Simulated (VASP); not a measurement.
# BN (P6_3/mmc) in VASP: further runs

BN is run at these levels: LDA; tasks: elastic constants.

Program: VASP 6.6.1. These are calculated values, not measurements. Logs are shortened: lines on timing, memory, paths and dates and some standing lists are left out, and cuts for length are marked.

### Step 1. The cell of the first run

It takes space group P6_3/mmc (No. 194, hexagonal). Conventional cell: a = 2.466 Å, b = 2.466 Å, c = 5.387 Å, α = 90.00°, β = 90.00°, γ = 120.00°. Within 1.9 Å of B (site symmetry -6m2) lie 3 N at 1.42 Å. N (site symmetry -6m2) has 3 B at 1.42 Å within 1.9 Å.

### Step 2. Elastic constants, LDA

INCAR

```
SYSTEM = BN
PREC     = Accurate       ! precision mode
ENCUT    = 600            ! plane-wave cutoff, eV
EDIFF    = 1E-8           ! SCF threshold, eV
ISMEAR   = 0              ! smearing method
SIGMA    = 0.01           ! smearing width, eV
LREAL    = .FALSE.        ! projectors in reciprocal space
LASPH    = .TRUE.         ! aspherical terms in the spheres
NELM     = 100            ! most SCF steps
ALGO     = Normal         ! electronic algorithm
ISIF     = 3              ! what is computed and relaxed
LWAVE    = .FALSE.        ! write WAVECAR
LCHARG   = .FALSE.        ! write CHGCAR
GGA      = CA             ! functional
IBRION   = 6              ! ionic algorithm
NFREE    = 2            
POTIM    = 0.015          ! step
NSW      = 1              ! ionic steps
```

KPOINTS

```
regular mesh
0
G
  10 10 4
  0 0 0
```

POSCAR

```
BN
1.0
    2.4658216558      0.0000000000      0.0000000000
   -1.2329108279      2.1354641951      0.0000000000
    0.0000000000      0.0000000000      5.3869097413
B N
2 2
Direct
    0.3333333333      0.6666666667      0.2500000000
    0.6666666667      0.3333333333      0.7500000000
    0.3333333333      0.6666666667      0.7500000000
    0.6666666667      0.3333333333      0.2500000000
```

Potentials or basis: VASP PAW LDA potentials, release 64 (B, N).

Started as:

```console
> cat potpaw_LDA.64/B/POTCAR potpaw_LDA.64/N/POTCAR > POTCAR
> mpirun -np 1 vasp_std > vasp.out
```

OUTCAR:

```text
SYSTEM = BN
   PREC = Accurate
   ENCUT = 600
   EDIFF = 1E-8
   ISMEAR = 0
   LREAL = .FALSE.
   LASPH = .TRUE.
   NELM = 100
   ISIF = 3
   GGA = CA
   IBRION = 6
   NFREE = 2
   POTIM = 0.015
   NSW = 1

 ion  position               nearest neighbor table
   1  0.333  0.667  0.250-   4 1.42   4 1.42   4 1.42
   2  0.667  0.333  0.750-   3 1.42   3 1.42   3 1.42
   3  0.333  0.667  0.750-   2 1.42   2 1.42   2 1.42
   4  0.667  0.333  0.250-   1 1.42   1 1.42   1 1.42

  LATTYP: Found a hexagonal cell.
 ALAT       =     2.4658216558
 C/A-ratio  =     2.1846307208

  Lattice vectors:

 A1 = (   2.4658216558,   0.0000000000,   0.0000000000)
 A2 = (  -1.2329108279,   2.1354641951,   0.0000000000)
 A3 = (   0.0000000000,   0.0000000000,   5.3869097413)

Analysis of symmetry for initial positions (statically):
=====================================================================
 Subroutine PRICEL returns:
 Original cell was already a primitive cell.

 Routine SETGRP: Setting up the symmetry group for a
 hexagonal supercell.

 Subroutine GETGRP returns: Found 24 space group operations
 (whereof 12 operations were pure point group operations)
 out of a pool of 24 trial point group operations.

The static configuration has the point symmetry D_3d.
 The point group associated with its full space group is D_6h.

Analysis of symmetry for dynamics (positions and initial velocities):
=====================================================================
 Subroutine PRICEL returns:
 Original cell was already a primitive cell.

 Routine SETGRP: Setting up the symmetry group for a
 hexagonal supercell.

 Subroutine GETGRP returns: Found 24 space group operations
 (whereof 12 operations were pure point group operations)
 out of a pool of 24 trial point group operations.

The dynamic configuration has the point symmetry D_3d.
 The point group associated with its full space group is D_6h.

 Subroutine INISYM returns: Found 24 space group operations
 (whereof 12 operations are pure point group operations),
 and found     1 'primitive' translations

----------------------------------------------------------------------------------------

                                     Primitive cell

  volume of cell :      28.3657

  direct lattice vectors                    reciprocal lattice vectors
     2.465821656  0.000000000  0.000000000     0.405544334  0.234141130  0.000000000
    -1.232910828  2.135464195  0.000000000     0.000000000  0.468282260  0.000000000
     0.000000000  0.000000000  5.386909741     0.000000000  0.000000000  0.185635188

  length of vectors
     2.465821656  2.465821656  5.386909741     0.468282260  0.468282260  0.185635188

  position of ions in fractional coordinates (direct lattice)
     0.333333333  0.666666667  0.250000000
     0.666666667  0.333333333  0.750000000
     0.333333333  0.666666667  0.750000000
     0.666666667  0.333333333  0.250000000

  ion indices of the primitive-cell ions
   primitive index   ion index
                 1           1
                 2           2
                 3           3
                 4           4

----------------------------------------------------------------------------------------

 KPOINTS: regular mesh

[... 120 lines left out ...]

  FORCE on cell =-STRESS in cart. coord.  units (eV):
  Direction    XX          YY          ZZ          XY          YZ          ZX
  --------------------------------------------------------------------------------------
  -------------------------------------------------------------------------------------
  Total        2.7846725      2.7846725      2.6169242      0.0000000     -0.0000000      0.0000000
  in kB      157.2863565    157.2863565    147.8114460      0.0000000     -0.0000000      0.0000000
  external PRESSURE =     154.1280530 kB  Pullay stress =       0.0000000 kB
[... 95 lines left out ...]
  FREE ENERGIE OF THE ION-ELECTRON SYSTEM (eV)
  ---------------------------------------------------
  free  energy   TOTEN  =       -38.2923740979 eV

  energy  without entropy=      -38.2923740979  energy(sigma->0) =      -38.29237410

[... ionic steps 4 to 18 ...]

--------------------------------------- Ionic step       19  -------------------------------------------

 number of electron      16.0000000 magnetization

------------------------ aborting loop because EDIFF is reached ----------------------------------------
[... 71 lines left out ...]
--------------------------------------- Ionic step       21  -------------------------------------------

 number of electron      15.9999999 magnetization

 Free energy of the ion-electron system (eV)
  ---------------------------------------------------
  ext. energy  EPLUGINS =         0.00000000
  ---------------------------------------------------
  free energy    TOTEN  =       -38.35790010 eV

  energy without entropy =      -38.35790010  energy(sigma->0) =      -38.35790010

 E-fermi :   4.6579     XC(G=0): -11.9138

 val. band max:        4.5856268168   @ k =   0.3000   0.2000   0.0000
 cond. band min:       8.3511364875   @ k =   0.5000  -0.0000   0.2500
 fundamental gap:      3.7655096707
 Fermi energy:         4.6578939396

 k-point     1 :       0.0000    0.0000    0.0000
  band No.  band energies     occupation
      1     -14.0231      2.00000
      2     -12.7712      2.00000
      3      -3.4783      2.00000
      4       1.8034      2.00000
      5       2.9700      2.00000
      6       2.9700      2.00000
      7       3.2042      2.00000
      8       3.2042      2.00000
      9      11.5631      0.00000
     10      15.9030      0.00000
     11      15.9030      0.00000
     12      16.4586      0.00000
[... 331 lines left out ...]
 k-point    24 :       0.4000    0.1000    0.2500
  band No.  band energies     occupation
      1     -10.3779      2.00000
      2     -10.0427      2.00000
      3      -4.5095      2.00000
      4      -4.2695      2.00000
      5      -0.4991      2.00000
      6      -0.2227      2.00000
      7       2.1068      2.00000
      8       4.2020      2.00000
      9       8.6887      0.00000
     10      10.7399      0.00000
     11      15.3137      0.00000
     12      15.7206      0.00000

 [... further k-points ...]
[... 5 lines left out ...]
  --------------------------------------------------------------------------------------
  -------------------------------------------------------------------------------------
  Total        2.7836313      2.7836313      2.6129932     -0.0000000     -0.0000000      0.0000000
  in kB      157.2275453    157.2275453    147.5894151     -0.0000000     -0.0000000      0.0000000
  external PRESSURE =     154.0148352 kB  Pullay stress =       0.0000000 kB
[... 19 lines left out ...]
  FREE ENERGIE OF THE ION-ELECTRON SYSTEM (eV)
  ---------------------------------------------------
  free  energy   TOTEN  =       -38.3579001021 eV

  energy  without entropy=      -38.3579001021  energy(sigma->0) =      -38.35790010

 INTERNAL STRAIN TENSORS FROM STRAINED CELLS
 ============================================

 INTERNAL STRAIN TENSOR FOR ION    1 for displacements in x,y,z  (eV/Angst):
          X           Y           Z          XY          YZ          ZX
  --------------------------------------------------------------------------------
  x     0.00000    -0.00000    -0.00000   -15.99013     0.00000     0.00000
  y   -16.03569    16.08529    -0.00000    -0.00015     0.00012    -0.00003
  z    -0.00000     0.00000     0.00000     0.00000     0.00076     0.00000

 INTERNAL STRAIN TENSORS FROM DISPLACED ATOMS
 ============================================

 INTERNAL STRAIN TENSOR FOR ION    1 for displacements in x,y,z  (eV/Angst):
          X           Y           Z          XY          YZ          ZX
  --------------------------------------------------------------------------------
  x     0.00000     0.00000     0.00000   -16.01193     0.00000     0.00000
  y   -16.01193    16.01193     0.00000     0.00000     0.00000     0.00000
  z     0.00000     0.00000    -0.00000     0.00000     0.00000     0.00000

 INTERNAL STRAIN TENSOR FOR ION    4 for displacements in x,y,z  (eV/Angst):
          X           Y           Z          XY          YZ          ZX
  --------------------------------------------------------------------------------
  x     0.00000     0.00000     0.00000    17.14310     0.00000     0.00000
  y    17.14310   -17.14310     0.00000    -0.00000     0.00000     0.00000
  z    -0.00000    -0.00000     0.00000     0.00000     0.00000     0.00000

 Eigenvectors and eigenvalues of the dynamical matrix
 ----------------------------------------------------

   1 f  =   43.061877 THz   270.565750 2PiTHz 1436.389589 cm-1   178.089532 meV
             X         Y         Z           dx          dy          dz
     -0.000000  1.423643  1.346727    -0.527946   -0.000001    0.000000
      1.232911  0.711821  4.040182     0.527946    0.000001    0.000000
     -0.000000  1.423643  4.040182    -0.470396   -0.000001   -0.000000
      1.232911  0.711821  1.346727     0.470396    0.000001   -0.000000
[... 71 lines left out ...]
  12 f/i=    0.001909 THz     0.011996 2PiTHz    0.063684 cm-1     0.007896 meV
             X         Y         Z           dx          dy          dz
     -0.000000  1.423643  1.346727    -0.430819    0.179530   -0.000000
      1.232911  0.711821  4.040182    -0.430819    0.179530   -0.000000
     -0.000000  1.423643  4.040182    -0.490321    0.204325   -0.000000
      1.232911  0.711821  1.346727    -0.490321    0.204325   -0.000000

--------------------------------------------------------------------------------------------------------

 ELASTIC MODULI CONTR FROM IONIC RELAXATION (kBar)
 Direction    XX          YY          ZZ          XY          YZ          ZX
 --------------------------------------------------------------------------------
 XX        -736.9226    736.9226     -0.0000     -0.0000      0.0000      0.0000
 YY         736.9226   -736.9226      0.0000      0.0000     -0.0000      0.0000
 ZZ          -0.0000      0.0000     -0.0000      0.0000      0.0000      0.0000
 XY          -0.0000      0.0000      0.0000   -736.9226     -0.0000      0.0000
 YZ           0.0000     -0.0000      0.0000     -0.0000     -0.0000      0.0000
 ZX           0.0000      0.0000      0.0000      0.0000      0.0000      0.0000
 --------------------------------------------------------------------------------

 TOTAL ELASTIC MODULI (kBar)
 Direction    XX          YY          ZZ          XY          YZ          ZX
 --------------------------------------------------------------------------------
 XX       11377.0009   2945.2569    216.5166     -0.0000      0.0000      0.0000
 YY        2945.2569  11377.0009    216.5166      0.0000     -0.0000      0.0000
 ZZ         216.5166    216.5166   1293.9164      0.0000     -0.0000      0.0000
 XY          -0.0000      0.0000      0.0000   4215.8720     -0.0000     -0.0000
 YZ           0.0000      0.0000     -0.0000     -0.0000    270.6461      0.0000
 ZX           0.0000      0.0000      0.0000      0.0000      0.0000    270.6463
 --------------------------------------------------------------------------------
```

Run time: 6 min. Hardware: 1 thread of Intel Xeon Platinum 8488C (Sapphire Rapids), shared host; peak memory 0.24 GiB.

Results:

```yaml
Voigt_bulk_modulus: 358 GPa
Highest_phonon_frequency_at_Γ_LO-TO_splitting_left_out: 1436 cm⁻¹
```

Phonon frequencies in cm⁻¹ (negative: imaginary):
```csv
q point,frequencies
"(0.000, 0.000, 0.000)",0 0 0 118 118 290 604 797 1429 1429 1436 1436
```

Elastic tensor in Voigt notation (GPa, in the Cartesian axes of the cell as first typed):
```
1153  310   37    0    0    0
 310 1153   37    0    0    0
  37   37  144    0    0    0
   0    0    0   27    0    0
   0    0    0    0   27    0
   0    0    0    0    0  422
```

Clamped-ion elastic tensor (GPa):
```
1227  237   37    0    0    0
 237 1227   37    0    0    0
  37   37  144    0    0    0
   0    0    0   27    0    0
   0    0    0    0   27    0
   0    0    0    0    0  495
```

Pressure term: the pressures along x, y and z are 15.7, 15.7 and 14.8 GPa, from OUTCAR's first "in kB" line. VASP's IBRION = 6 tables leave the pressure out of the nine constants of the upper-left block (C11, C12, …, C33). This is a convention, and it matters only for a stressed cell: the moduli and the test of stability need the slopes of stress against strain, which include it. So each of those nine had the mean of the pressures along its two axes added, and the others, such as C44, are unchanged. For a stress that isn't hydrostatic this is approximate, and the constants may still be off by about 0.95 GPa. That makes C11 1153 GPa in place of 1138, and the Voigt bulk modulus 358 GPa in place of 342. The table in the OUTCAR excerpt is as VASP printed it.

Caveat: the cell is under stress, which shifts elastic constants.

[end of part 1 of 2]
